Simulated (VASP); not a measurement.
Input of a VASP 6.6.1 run:

File INCAR:

```
SYSTEM = GaF
  PREC = Accurate
  ENCUT = 520
  EDIFF = 1E-6
  ISMEAR = -1
  SIGMA = 0.05
  LREAL = .FALSE.
  LASPH = .TRUE.
  NELM = 100
  ALGO = Normal
  ISIF = 2
  LWAVE = .FALSE.
  LCHARG = .FALSE.
  GGA = PE
  NBANDS = 17
```

KPOINTS

```
regular mesh
0
G
  8 8 8
  0 0 0
```

The input POSCAR:

```
GaF
1.0
    0.0000000000      2.8462400000      2.8462400000
    2.8462400000      0.0000000000      2.8462400000
    2.8462400000      2.8462400000      0.0000000000
Ga F
1 1
Direct
    0.2455080000      0.2565900000      0.2613410000
   -0.0041280000      0.0133460000     -0.0016350000
```

Potentials or basis: VASP PAW PBE potentials, release 64 (Ga_d, F).

Run with:

```bash
$ cat potpaw_PBE.64/Ga_d/POTCAR potpaw_PBE.64/F/POTCAR > POTCAR
$ mpirun -np 1 vasp_std > vasp.out
```

Problem. Predict the largest force.

Solution. 0.011 eV/Å.

Problem. Predict the band gap on the k mesh.

Solution. 2.27 eV, indirect (least direct gap 2.28 eV).

Problem. Estimate the pressure.

Solution. -0.1 GPa.

Forces on the atoms (eV/Å):
```
Ga  -0.004 -0.009  0.005
F    0.004  0.009 -0.005
```

Caveat: the cell differs from its parent crystal (atoms moved at random). A k mesh can miss the band edges.

Run time: the PBE single point behind this (2 atoms in its input) took 1.7 min of wall time on one MPI rank of Intel Xeon Platinum 8488C (Sapphire Rapids). The host was shared, so the time is rough.
